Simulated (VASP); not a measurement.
# Se in VASP: a series of runs

The runs below take Se through relaxation of shape and atoms at fixed volume, single point, with PBEsol.

All numbers are computed with VASP 6.6.1; they aren't measurements. Logs are shortened: lines on timing, memory, paths and dates and some standing lists are left out, and cuts for length are marked.

### 1 The cell of the first run

The typed cell holds 1 atom: a = 2.628 Å, b = 2.628 Å, c = 2.628 Å, α = 90.01°, β = 90.01°, γ = 90.01°.

This isn't the form of Se at room conditions, which is trigonal, of chains.

### 2 Relaxation of shape and atoms at fixed volume, PBEsol (18.15 Å³/atom)

INCAR

```
ALGO = Normal
EDIFF = 1E-7
EDIFFG = -0.01
ENCUT = 500
GGA = PS
GGA_COMPAT = False
IBRION = 2
ISIF = 4
ISMEAR = 0
LASPH = True
LCHARG = False
LREAL = False
LWAVE = False
NELM = 120
NELMIN = 4
NSW = 60
PREC = Accurate
SIGMA = 0.05
```

KPOINTS

```
k-points
0
Gamma
  16 16 16
```

POSCAR

```
Se
1.0
    1.8585598498      1.0730400296      1.5171507310
   -1.8585598498      1.0730400296      1.5171507310
    0.0000000000     -2.1460800593      1.5171507309
Se
1
Direct
    0.0000000000      0.0000000000      0.0000000000
```

Potentials or basis: VASP PAW PBE potentials, release 64 (Se).

Started as:

```sh
cat potpaw_PBE.64/Se/POTCAR > POTCAR
mpirun -np 1 vasp_std > vasp.out
```

OUTCAR:

```text
EDIFF = 1E-7
   EDIFFG = -0.01
   ENCUT = 500
   GGA = PS
   IBRION = 2
   ISIF = 4
   ISMEAR = 0
   LASPH = True
   LREAL = False
   NELM = 120
   NELMIN = 4
   NSW = 60
   PREC = Accurate

 ion  position               nearest neighbor table
   1  0.000  0.000  0.000-

  LATTYP: Found a trigonal (rhomboedric) cell.
 ALAT       =     2.6281944298
 COS(alpha) =    -0.0001568562

  Lattice vectors:

 A1 = (   1.8585598498,   1.0730400296,   1.5171507310)
 A2 = (  -1.8585598498,   1.0730400296,   1.5171507310)
 A3 = (   0.0000000000,  -2.1460800593,   1.5171507309)

Analysis of symmetry for initial positions (statically):
=====================================================================
 Subroutine PRICEL returns:
 Original cell was already a primitive cell.

 Routine SETGRP: Setting up the symmetry group for a
 trigonal (rhombohedral) supercell.

 Subroutine GETGRP returns: Found 12 space group operations
 (whereof 12 operations were pure point group operations)
 out of a pool of 12 trial point group operations.

The static configuration has the point symmetry D_3d.

Analysis of symmetry for dynamics (positions and initial velocities):
=====================================================================
 Subroutine PRICEL returns:
 Original cell was already a primitive cell.

 Routine SETGRP: Setting up the symmetry group for a
 trigonal (rhombohedral) supercell.

 Subroutine GETGRP returns: Found 12 space group operations
 (whereof 12 operations were pure point group operations)
 out of a pool of 12 trial point group operations.

The dynamic configuration has the point symmetry D_3d.

 Subroutine INISYM returns: Found 12 space group operations
 (whereof 12 operations are pure point group operations),
 and found     1 'primitive' translations

----------------------------------------------------------------------------------------

                                     Primitive cell

  volume of cell :      18.1540

  direct lattice vectors                    reciprocal lattice vectors
     1.858559850  1.073040030  1.517150731     0.269025504  0.155321947  0.219710096
    -1.858559850  1.073040030  1.517150731    -0.269025504  0.155321947  0.219710096
     0.000000000 -2.146080059  1.517150731     0.000000000 -0.310643894  0.219710096

  length of vectors
[... 80 lines left out ...]
   EDIFF  = 0.1E-06   stopping-criterion for ELM
   LREAL  =      F    real-space projection
   EDIFFG = -.1E-01   stopping-criterion for IOM
   NSW    =     60    number of steps for IOM
   IBRION =      2    ionic relax: 0-MD 1-quasi-New 2-CG
   NFREE  =      1    steps in history (QN), initial steepest desc. (CG)
   ISIF   =      4    stress and relaxation
   ISYM   =      2    0-nonsym 1-usesym 2-fastsym
   POTIM  = 0.5000    time-step for ionic-motion
   TEBEG  =    0.0;   TEEND  =   0.0 temperature during run
   PSTRESS=    0.0 pullay stress
   NELECT =       6.0000    total number of electrons
   NUPDOWN=      -1.0000    fix difference up-down
   EMIN   =  10.00;   EMAX   =-10.00  energy-range for DOS
   EFERMI =   0.00;   METHOD = LEGACY
   ISMEAR =     0;   SIGMA  =   0.05  broadening in eV -4-tet -1-fermi 0-gaus
   EFERMI_NEDOS =   21; number of points for ismear=-14 and -15
   IALGO  =     38    algorithm
   IMIX   =      4    mixing-type and parameters
     AMIX     =   0.40;   BMIX     =  1.00
     AMIX_MAG =   1.60;   BMIX_MAG =  1.00
  volume/ion in A,a.u.               =      18.15       122.51
  Fermi-wavevector in a.u.,A,eV,Ry     =   1.131882  2.138947 17.431193  1.281157
  Thomas-Fermi vector in A             =   2.268582
   LORBIT       =      0    0 simple, 1 ext, 2 COOP (PROOUT), +10 PAW based schemes
   GGA     = PS    functional components
   LHFCALC =     F    Hartree Fock is set to
   AEXX    =    0.0000 exact exchange contribution
   IVDW    =     0    specifies the selected vdW correction
   LEPSILON=     F    determine dielectric tensor
   LRPA    =     F    only Hartree local field effects (RPA)
 conjugate gradient relaxation of ions
 non-spin polarized calculation
 Gauss-broadening in eV      SIGMA  =   0.05
  energy-cutoff  :      500.00
  volume of cell :       18.15
 maximum number of plane-waves:       480
   NGX =  9   NGY =  9   NGZ =  9

 number of electron       5.9999998 magnetization

 Free energy of the ion-electron system (eV)
  ---------------------------------------------------
  ext. energy  EPLUGINS =         0.00000000
  ---------------------------------------------------
  free energy    TOTEN  =        -3.56053836 eV

  energy without entropy =       -3.56012715  energy(sigma->0) =       -3.56033275

 E-fermi :   7.5102     XC(G=0): -11.0660

 val. band max:        7.4951547778   @ k =  -0.4375  -0.4375   0.2500
 cond. band min:       7.5392954871   @ k =   0.2500   0.1250   0.0000
 fundamental gap:      0.0441407093
 Fermi energy:         7.5102342798

 k-point     1 :       0.0000    0.0000    0.0000
  band No.  band energies     occupation
      1     -10.7828      2.00000
      2       9.2369      0.00000
      3       9.2383      0.00000
      4       9.2383      0.00000
      5      14.8061      0.00000
      6      14.8061      0.00000
      7      16.4719      0.00000
[... 221 lines left out ...]
 k-point    24 :      -0.0625    0.0625    0.0000
  band No.  band energies     occupation
      1     -10.6382      2.00000
      2       8.3363      0.00000
      3       8.4839      0.00000
      4       9.3585      0.00000
      5      15.2073      0.00000
      6      15.9949      0.00000
      7      17.2015      0.00000

 [... further k-points ...]

------------------------ aborting loop because EDIFF is reached ----------------------------------------

  FORCE on cell =-STRESS in cart. coord.  units (eV):
  Direction    XX          YY          ZZ          XY          YZ          ZX
  --------------------------------------------------------------------------------------
  -------------------------------------------------------------------------------------
  Total        2.3985905      2.3985905      2.3982409      0.0000000      0.0000000      0.0000000
  in kB      211.6870194    211.6870195    211.6561721      0.0000000      0.0000000      0.0000000
  external PRESSURE =     211.6767370 kB  Pullay stress =       0.0000000 kB

 VOLUME and BASIS-vectors are now :
 -----------------------------------------------------------------------------
  energy-cutoff  :      500.00
  volume of cell :       18.15
      direct lattice vectors                 reciprocal lattice vectors
     1.858559850  1.073040030  1.517150731     0.269025504  0.155321947  0.219710096
    -1.858559850  1.073040030  1.517150731    -0.269025504  0.155321947  0.219710096
     0.000000000 -2.146080059  1.517150731     0.000000000 -0.310643894  0.219710096

 POSITION                                       TOTAL-FORCE (eV/Angst)
 -----------------------------------------------------------------------------------
      0.00000      0.00000      0.00000        -0.000000      0.000000     -0.000000
 -----------------------------------------------------------------------------------
    total drift:                               -0.000000     -0.000000      0.000000

  FREE ENERGIE OF THE ION-ELECTRON SYSTEM (eV)
  ---------------------------------------------------
  free  energy   TOTEN  =        -3.5605383557 eV

  energy  without entropy=       -3.5601271527  energy(sigma->0) =       -3.56033275

 reached required accuracy - stopping structural energy minimisation
```

CONTCAR:

```text
Se
   1.00000000000000
     1.8585598498000000    1.0730400296000000    1.5171507310000001
    -1.8585598498000000    1.0730400296000000    1.5171507310000001
     0.0000000000000000   -2.1460800593000000    1.5171507309000001
  Se
     1
Direct
     0.0000000000000000    0.0000000000000000    0.0000000000000000

  0.00000000E+00  0.00000000E+00  0.00000000E+00
```

Wall time 29 s (1 thread of Intel Xeon (Emerald Rapids), shared host); peak memory 0.16 GiB.

What came out:

* Free energy: -3.5605 eV
* Pressure after relaxing: 21.2 GPa
* Band gap on the k mesh: zero (bands 3 and 4 overlap by 8.08 eV)

Final structure:
```
CELL_PARAMETERS angstrom
1.85856 1.07304 1.51715
-1.85856 1.07304 1.51715
0.00000 -2.14608 1.51715
ATOMIC_POSITIONS crystal
Se 0.00000 0.00000 0.00000
```

Caveat: the PAW data sets were made with another functional, which shifts forces and pressure a little.

### 3 Single point, PBEsol (16.43 Å³/atom)

This run uses another cell than the first one, of 16.43 Å³/atom.

INCAR

```
ALGO = Normal ; EDIFF = 1E-6
ENCUT = 500 ; GGA = PS
GGA_COMPAT = False ; ISIF = 2
ISMEAR = 0 ; LASPH = True
LCHARG = False ; LREAL = False
LWAVE = False ; NBANDS = 9
NELM = 120 ; PREC = Accurate
SIGMA = 0.05
```

KPOINTS

```
k-points
0
Gamma
  18 18 18
```

POSCAR

```
Se
1.0
    1.7975790020      1.0378327206      1.4673717917
   -1.7975790020      1.0378327206      1.4673717917
    0.0000000000     -2.0756654414      1.4673717916
Se
1
Direct
    0.0000000000      0.0000000000      0.0000000000
```

Potentials or basis: VASP PAW PBE potentials, release 64 (Se).

Started as:

```sh
cat potpaw_PBE.64/Se/POTCAR > POTCAR
mpirun -np 1 vasp_std > vasp.out
```

OUTCAR:

```text
EDIFF = 1E-6
   ENCUT = 500
   GGA = PS
   ISIF = 2
   ISMEAR = 0
   LASPH = True
   LREAL = False
   NELM = 120
   PREC = Accurate

 ion  position               nearest neighbor table
   1  0.000  0.000  0.000-

  LATTYP: Found a trigonal (rhomboedric) cell.
 ALAT       =     2.5419612506
 COS(alpha) =    -0.0001568563

  Lattice vectors:

 A1 = (   1.7975790020,   1.0378327206,   1.4673717917)
 A2 = (  -1.7975790020,   1.0378327206,   1.4673717917)
 A3 = (   0.0000000000,  -2.0756654414,   1.4673717916)
[... 466 lines left out ...]
      9      28.1633      0.00000

 [... further k-points ...]

------------------------ aborting loop because EDIFF is reached ----------------------------------------

  FORCE on cell =-STRESS in cart. coord.  units (eV):
  Direction    XX          YY          ZZ          XY          YZ          ZX
  --------------------------------------------------------------------------------------
  -------------------------------------------------------------------------------------
  Total        4.2491359      4.2491359      4.2496685      0.0000000     -0.0000000      0.0000000
  in kB      414.4808264    414.4808264    414.5327774      0.0000000     -0.0000000      0.0000000
  external PRESSURE =     414.4981434 kB  Pullay stress =       0.0000000 kB

 VOLUME and BASIS-vectors are now :
 -----------------------------------------------------------------------------
  energy-cutoff  :      500.00
  volume of cell :       16.43
      direct lattice vectors                 reciprocal lattice vectors
     1.797579002  1.037832721  1.467371792     0.278151892  0.160591070  0.227163515
    -1.797579002  1.037832721  1.467371792    -0.278151892  0.160591070  0.227163515
     0.000000000 -2.075665441  1.467371792     0.000000000 -0.321182139  0.227163515

 POSITION                                       TOTAL-FORCE (eV/Angst)
 -----------------------------------------------------------------------------------
      0.00000      0.00000      0.00000        -0.000000      0.000000     -0.000000
 -----------------------------------------------------------------------------------
    total drift:                               -0.000000     -0.000000     -0.000000

  FREE ENERGIE OF THE ION-ELECTRON SYSTEM (eV)
  ---------------------------------------------------
  free  energy   TOTEN  =        -3.2244924957 eV

  energy  without entropy=       -3.2244062777  energy(sigma->0) =       -3.22444939
```

OSZICAR:

```text
N       E                     dE             d eps       ncg     rms          rms(c)
DAV:   1     0.887855609872E+01    0.88786E+01   -0.30175E+03 10576   0.569E+02
DAV:   2    -0.303273665677E+01   -0.11911E+02   -0.11375E+02 14304   0.786E+01
DAV:   3    -0.323825048930E+01   -0.20551E+00   -0.20459E+00 12357   0.938E+00
DAV:   4    -0.323850779485E+01   -0.25731E-03   -0.25730E-03 14200   0.376E-01
DAV:   5    -0.323850794494E+01   -0.15009E-06   -0.15144E-06 12373   0.777E-03    0.747E+00
DAV:   6    -0.322869675358E+01    0.98112E-02   -0.47186E-03 11380   0.347E-01    0.451E+00
DAV:   7    -0.322453754721E+01    0.41592E-02   -0.81288E-03 10958   0.473E-01    0.688E-02
DAV:   8    -0.322449099341E+01    0.46554E-04   -0.17335E-04 11486   0.795E-02    0.138E-02
DAV:   9    -0.322449223518E+01   -0.12418E-05   -0.80032E-06 13065   0.174E-02    0.451E-03
DAV:  10    -0.322449249573E+01   -0.26056E-06   -0.48567E-07  7173   0.436E-03
   1 F= -.32244925E+01 E0= -.32244494E+01  d E =-.862180E-04
```

stdout:

```text
POSCAR found type information on POSCAR Se
 POSCAR found :  1 types and       1 ions
 scaLAPACK will be used
 -----------------------------------------------------------------------------
|                                                                             |
|                                                                             |
|     You enforced a specific xc type in the INCAR file but a different       |
|     I HOPE YOU KNOW WHAT YOU ARE DOING!                                     |
|                                                                             |
 -----------------------------------------------------------------------------

 LDA part: xc-table for (Slater+PW92), standard interpolation
 POSCAR, INCAR and KPOINTS ok, starting setup
 FFT: planning ... GRIDC
 FFT: planning ... GRID_SOFT
 FFT: planning ... GRID
 WAVECAR not read
 entering main loop
```

It took 43 s on 1 thread of Intel Xeon (Emerald Rapids), shared host; peak memory 0.19 GiB.

What came out:

```yaml
Free_energy: -3.2245 eV
Pressure: 41.4 GPa
Band_gap_on_the_k_mesh: zero (bands 3 and 4 overlap by 9.11 eV)
```

Levels at points of the mesh, in eV from the Fermi level:
| k point | band 1 | band 2 | band 3 | band 4 | band 5 | band 6 | band 7 | band 8 |
| --- | --- | --- | --- | --- | --- | --- | --- | --- |
| (0.00, 0.00, 0.00) | -19.56 | 1.85 | 1.85 | 1.85 | 7.03 | 7.03 | 9.61 | 25.73 |
| (0.50, 0.00, 0.00) | -16.11 | -10.35 | 4.31 | 4.31 | 9.95 | 13.54 | 14.19 | 14.19 |
| (0.50, 0.50, 0.00) | -12.50 | -7.45 | -7.44 | 0.51 | 6.61 | 15.97 | 17.18 | 17.19 |
| (0.50, 0.50, 0.50) | -8.50 | -4.81 | -4.81 | -4.81 | 4.31 | 4.31 | 4.32 | 8.65 |

Caveat: the cell stands under pressure; the PAW data sets were made with another functional, which shifts forces and pressure a little.

### 4 Single point, PBEsol (19.02 Å³/atom)

This run uses another cell than the first one, of 19.02 Å³/atom.

INCAR

```
PREC = Accurate
ENCUT = 500
EDIFF = 1E-6
ISMEAR = 0
SIGMA = 0.05
LREAL = F
LASPH = T
NELM = 120
ALGO = Normal
ISIF = 2
LWAVE = F
LCHARG = T
GGA = PS
LELF = T
LVHAR = T
NBANDS = 9
GGA_COMPAT = F
```

KPOINTS

```
regular mesh
0
Gamma
  16 16 16
```

POSCAR

```
Se
1.0
    1.8876045388      1.0898089886      1.5408600407
   -1.8876045388      1.0898089886      1.5408600407
    0.0000000000     -2.1796179773      1.5408600406
Se
1
Direct
    0.0000000000      0.0000000000      0.0000000000
```

Started as:

```sh
cat potpaw_PBE.64/Se/POTCAR > POTCAR
mpirun -np 1 vasp_std > vasp.out
```

It took 25 s on 1 thread of Intel Xeon (Emerald Rapids), shared host; peak memory 0.18 GiB.

The run converged. Its results:

```yaml
Free_energy: -3.6547 eV
Pressure: 14.0 GPa
Band_gap_on_the_k_mesh: zero (bands 3 and 4 overlap by 7.63 eV)
```

Levels at points of the mesh, in eV from the Fermi level:
```csv
k point,band 1,band 2,band 3,band 4,band 5,band 6,band 7,band 8
"(0.00, 0.00, 0.00)",-17.71,1.71,1.71,1.71,7.45,7.45,8.71,24.09
"(0.50, 0.00, 0.00)",-14.95,-8.61,3.62,3.63,10.01,12.94,13.07,13.94
"(0.50, 0.50, 0.00)",-12.14,-6.18,-6.18,1.72,5.39,14.71,16.55,16.55
"(0.50, 0.50, 0.50)",-9.14,-4.01,-4.01,-4.00,5.11,5.11,5.11,9.28
```

Caveat: the cell stands under pressure; the PAW data sets were made with another functional, which shifts forces and pressure a little.

### 5 Single point, PBEsol

This run uses another cell than the first one, of 21.61 Å³/atom.

INCAR

```
SYSTEM = Se
ALGO = Normal
EDIFF = 1E-6
ENCUT = 500
GGA = PS
GGA_COMPAT = .FALSE.
ISIF = 2
ISMEAR = 0
LASPH = .TRUE.
LCHARG = .FALSE.
LREAL = .FALSE.
LWAVE = .FALSE.
NBANDS = 9
NELM = 120
PREC = Accurate
SIGMA = 0.05
```

KPOINTS

```
k-points
0
G
  16 16 16
  0 0 0
```

POSCAR

```
Se
1.0
    1.9697757608      1.1372505657      1.6079367772
   -1.9697757608      1.1372505657      1.6079367772
    0.0000000000     -2.2745011315      1.6079367772
Se
1
Direct
    0.0000000000      0.0000000000      0.0000000000
```

Started as:

```sh
cat potpaw_PBE.64/Se/POTCAR > POTCAR
mpirun -np 1 vasp_std > vasp.out
```

It took 31 s on 1 thread of Intel Xeon 8481C, shared host; peak memory 0.18 GiB.

It converged, with:

```
Free energy            : -3.7560 eV
Pressure               : 0.1 GPa
Band gap on the k mesh : zero (bands 3 and 4 overlap by 6.49 eV)
```

Levels at points of the mesh, in eV from the Fermi level:
| k point | band 1 | band 2 | band 3 | band 4 | band 5 | band 6 |
| --- | --- | --- | --- | --- | --- | --- |
| (0.00, 0.00, 0.00) | -16.35 | 1.57 | 1.57 | 1.57 | 7.77 | 7.77 |
| (0.50, 0.00, 0.00) | -14.11 | -7.28 | 3.11 | 3.11 | 10.05 | 11.90 |
| (0.50, 0.50, 0.00) | -11.87 | -5.21 | -5.21 | 2.64 | 4.50 | 13.78 |
| (0.50, 0.50, 0.50) | -9.57 | -3.39 | -3.39 | -3.38 | 5.71 | 5.71 |

Caveat: the PAW data sets were made with another functional, which shifts forces and pressure a little.

(Continued in part 2 of 2.)

The gap in the log of VASP goes by the Fermi energy; the results here count the filled bands.